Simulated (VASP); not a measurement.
# AsAu (zincblende type) (F-43m) in VASP: single point with PBE

Aim: the single point of AsAu (zincblende type) with PBE.

All numbers are computed with VASP 6.6.1; they aren't measurements. Logs are shortened: lines on timing, memory, paths and dates and some standing lists are left out, and cuts for length are marked.

## 1. The cell of the first run

It takes space group F-43m (No. 216, cubic). The conventional cell has a = 5.841 Å, b = 5.841 Å, c = 5.841 Å, α = 90.00°, β = 90.00°, γ = 90.00°. Au (site symmetry -43m) has 4 As at 2.53 Å within 3.3 Å. Within 3.3 Å of As (site symmetry -43m) lie 4 Au at 2.53 Å.

## 2. Single point, PBE

The input, INCAR:

```
PREC     = Accurate       # precision mode
ENCUT    = 500            # plane-wave cutoff, eV
EDIFF    = 1E-6           # SCF threshold, eV
ISMEAR   = -1             # smearing method
SIGMA    = 0.08           # smearing width, eV
LREAL    = False          # projectors in reciprocal space
LASPH    = True           # aspherical terms in the spheres
NELM     = 120            # most SCF steps
ALGO     = Normal         # electronic algorithm
ISIF     = 2              # what is computed and relaxed
LWAVE    = False          # write WAVECAR
LCHARG   = False          # write CHGCAR
GGA      = PE             # functional
NBANDS   = 15             # bands
GGA_COMPAT= False
```

The input, KPOINTS:

```
Automatic mesh
0
Gamma
  11 11 11
```

The input, POSCAR:

```
AsAu
1.0
    0.0000000000      2.9202842869      2.9202842869
    2.9202842869      0.0000000000      2.9202842869
    2.9202842869      2.9202842869      0.0000000000
Au As
1 1
Direct
    0.0000000000      0.0000000000      0.0000000000
    0.2500000000      0.2500000000      0.2500000000
```

Potentials or basis: VASP PAW PBE potentials, release 64 (Au, As).

Run with:

```bash
> cat potpaw_PBE.64/Au/POTCAR potpaw_PBE.64/As/POTCAR > POTCAR
> mpirun -np 1 vasp_std > vasp.out
```

OUTCAR:

```text
PREC = Accurate
   ENCUT = 500
   EDIFF = 1E-6
   ISMEAR = -1
   LREAL = False
   LASPH = True
   NELM = 120
   ISIF = 2
   GGA = PE

 ion  position               nearest neighbor table
   1  0.000  0.000  0.000-   2 2.53   2 2.53   2 2.53   2 2.53
   2  0.250  0.250  0.250-   1 2.53   1 2.53   1 2.53   1 2.53

  LATTYP: Found a face centered cubic cell.
 ALAT       =     5.8405685738

  Lattice vectors:

 A1 = (   0.0000000000,   2.9202842869,   2.9202842869)
 A2 = (   2.9202842869,   0.0000000000,   2.9202842869)
 A3 = (   2.9202842869,   2.9202842869,   0.0000000000)

Analysis of symmetry for initial positions (statically):
=====================================================================
 Subroutine PRICEL returns:
 Original cell was already a primitive cell.

 Routine SETGRP: Setting up the symmetry group for a
 face centered cubic supercell.

 Subroutine GETGRP returns: Found 24 space group operations
 (whereof 24 operations were pure point group operations)
 out of a pool of 48 trial point group operations.

The static configuration has the point symmetry T_d .

Analysis of symmetry for dynamics (positions and initial velocities):
=====================================================================
 Subroutine PRICEL returns:
 Original cell was already a primitive cell.

 Routine SETGRP: Setting up the symmetry group for a
 face centered cubic supercell.

 Subroutine GETGRP returns: Found 24 space group operations
 (whereof 24 operations were pure point group operations)
 out of a pool of 48 trial point group operations.

The dynamic configuration has the point symmetry T_d .

 Subroutine INISYM returns: Found 24 space group operations
 (whereof 24 operations are pure point group operations),
 and found     1 'primitive' translations

----------------------------------------------------------------------------------------

                                     Primitive cell

  volume of cell :      49.8087

  direct lattice vectors                    reciprocal lattice vectors
     0.000000000  2.920284287  2.920284287    -0.171216207  0.171216207  0.171216207
     2.920284287  0.000000000  2.920284287     0.171216207 -0.171216207  0.171216207
     2.920284287  2.920284287  0.000000000     0.171216207  0.171216207 -0.171216207

  length of vectors
     4.129905645  4.129905645  4.129905645     0.296555170  0.296555170  0.296555170

  position of ions in fractional coordinates (direct lattice)
     0.000000000  0.000000000  0.000000000
[... 88 lines left out ...]
   PSTRESS=    0.0 pullay stress
   NELECT =      16.0000    total number of electrons
   NUPDOWN=      -1.0000    fix difference up-down
   EMIN   =  10.00;   EMAX   =-10.00  energy-range for DOS
   EFERMI =   0.00;   METHOD = LEGACY
   ISMEAR =    -1;   SIGMA  =   0.08  broadening in eV -4-tet -1-fermi 0-gaus
   EFERMI_NEDOS =   21; number of points for ismear=-14 and -15
   IALGO  =     38    algorithm
   IMIX   =      4    mixing-type and parameters
     AMIX     =   0.40;   BMIX     =  1.00
     AMIX_MAG =   1.60;   BMIX_MAG =  1.00
  volume/ion in A,a.u.               =      24.90       168.06
  Fermi-wavevector in a.u.,A,eV,Ry     =   1.121191  2.118744 17.103473  1.257070
  Thomas-Fermi vector in A             =   2.257843
   LORBIT       =      0    0 simple, 1 ext, 2 COOP (PROOUT), +10 PAW based schemes
   GGA     = PE    functional components
   LHFCALC =     F    Hartree Fock is set to
   AEXX    =    0.0000 exact exchange contribution
   IVDW    =     0    specifies the selected vdW correction
   LEPSILON=     F    determine dielectric tensor
   LRPA    =     F    only Hartree local field effects (RPA)
 non-spin polarized calculation
  energy-cutoff  :      500.00
  volume of cell :       49.81
 maximum number of plane-waves:      1295
 NGX is ok and might be reduce to    30

 number of electron      16.0000001 magnetization

 Free energy of the ion-electron system (eV)
  ---------------------------------------------------
  ext. energy  EPLUGINS =         0.00000000
  ---------------------------------------------------
  free energy    TOTEN  =        -7.45666063 eV

  energy without entropy =       -7.42808970  energy(sigma->0) =       -7.44237516

 E-fermi :   4.1657     XC(G=0):  -9.6884

 val. band max:        4.1577406960   @ k =  -0.1818   0.1818   0.0000
 cond. band min:       4.1731175129   @ k =  -0.2727   0.3636   0.0909
 fundamental gap:      0.0153768169
 Fermi energy:         4.1657408093

 k-point     1 :       0.0000    0.0000    0.0000
  band No.  band energies     occupation
      1      -7.8869      2.00000
      2      -1.3807      2.00000
      3      -1.3807      2.00000
      4      -1.3807      2.00000
      5      -0.0679      2.00000
      6      -0.0679      2.00000
      7       5.7694      0.00000
      8       6.7895      0.00000
      9       6.7895      0.00000
     10       6.7895      0.00000
     11      10.6052      0.00000
     12      10.6052      0.00000
     13      10.6052      0.00000
     14      13.9313      0.00000
[... 401 lines left out ...]
      2      -1.4284      2.00000
      3      -1.1632      2.00000
      4      -1.1388      2.00000
      5      -0.1496      2.00000
      6       0.0151      2.00000
      7       2.8856      2.00000
      8       4.1577      1.04996
      9       5.9462      0.00000
     10       8.3867      0.00000
     11      10.7596      0.00000
     12      11.3518      0.00000
     13      11.5921      0.00000
     14      14.6591      0.00000
     15      16.5809      0.00000

 [... further k-points ...]

------------------------ aborting loop because EDIFF is reached ----------------------------------------

  FORCE on cell =-STRESS in cart. coord.  units (eV):
  Direction    XX          YY          ZZ          XY          YZ          ZX
  --------------------------------------------------------------------------------------
  -------------------------------------------------------------------------------------
  Total       -0.0171131     -0.0171131     -0.0171131      0.0000000      0.0000000      0.0000000
  in kB       -0.5504717     -0.5504717     -0.5504717      0.0000000      0.0000000      0.0000000
  external PRESSURE =      -0.5504717 kB  Pullay stress =       0.0000000 kB

 VOLUME and BASIS-vectors are now :
 -----------------------------------------------------------------------------
  energy-cutoff  :      500.00
  volume of cell :       49.81
      direct lattice vectors                 reciprocal lattice vectors
     0.000000000  2.920284287  2.920284287    -0.171216207  0.171216207  0.171216207
     2.920284287  0.000000000  2.920284287     0.171216207 -0.171216207  0.171216207
     2.920284287  2.920284287  0.000000000     0.171216207  0.171216207 -0.171216207

 POSITION                                       TOTAL-FORCE (eV/Angst)
 -----------------------------------------------------------------------------------
      0.00000      0.00000      0.00000         0.000000     -0.000000     -0.000000
      1.46014      1.46014      1.46014        -0.000000      0.000000      0.000000
 -----------------------------------------------------------------------------------
    total drift:                                0.000000      0.000000      0.000000

  FREE ENERGIE OF THE ION-ELECTRON SYSTEM (eV)
  ---------------------------------------------------
  free  energy   TOTEN  =        -7.4566606278 eV

  energy  without entropy=       -7.4280896985  energy(sigma->0) =       -7.44237516
```

OSZICAR:

```text
N       E                     dE             d eps       ncg     rms          rms(c)
DAV:   1     0.684457008644E+02    0.68446E+02   -0.70754E+03  1728   0.900E+02
DAV:   2    -0.630098307703E+01   -0.74747E+02   -0.68605E+02  2058   0.183E+02
DAV:   3    -0.816348631324E+01   -0.18625E+01   -0.18550E+01  2037   0.286E+01
DAV:   4    -0.817441683518E+01   -0.10931E-01   -0.10930E-01  2030   0.240E+00
DAV:   5    -0.817457055157E+01   -0.15372E-03   -0.15372E-03  2177   0.281E-01    0.793E+00
DAV:   6    -0.750048117172E+01    0.67409E+00   -0.29201E+00  1736   0.165E+01    0.607E+00
DAV:   7    -0.746777715452E+01    0.32704E-01   -0.14284E-01  1729   0.365E+00    0.316E+00
DAV:   8    -0.745750346960E+01    0.10274E-01   -0.19655E-02  2009   0.848E-01    0.307E-01
DAV:   9    -0.745671089474E+01    0.79257E-03   -0.18128E-03  2009   0.420E-01    0.143E-01
DAV:  10    -0.745665817670E+01    0.52718E-04   -0.43057E-04  1897   0.128E-01    0.391E-02
DAV:  11    -0.745666054458E+01   -0.23679E-05   -0.29017E-05  2156   0.345E-02    0.881E-03
DAV:  12    -0.745666062785E+01   -0.83274E-07   -0.27474E-06  1918   0.102E-02
   1 F= -.74566606E+01 E0= -.74423752E+01  d E =-.285709E-01
```

Wall time 27 s (1 thread of Intel Xeon 8481C, shared host); peak memory 0.2 GiB.

What came out:

```yaml
Free_energy: -7.4567 eV
Pressure: -0.1 GPa
Band_gap_on_the_k_mesh: zero (bands 8 and 9 overlap by 3.60 eV)
```

Levels at points of the mesh, in eV from the Fermi level:
```
           k point  band 6  band 7  band 8  band 9  band 10  band 11
(0.00, 0.00, 0.00)   -4.23    1.60    2.62    2.62     2.62     6.44
```

Caveat: spin-orbit coupling is left out, which moves the levels of the heavy elements.
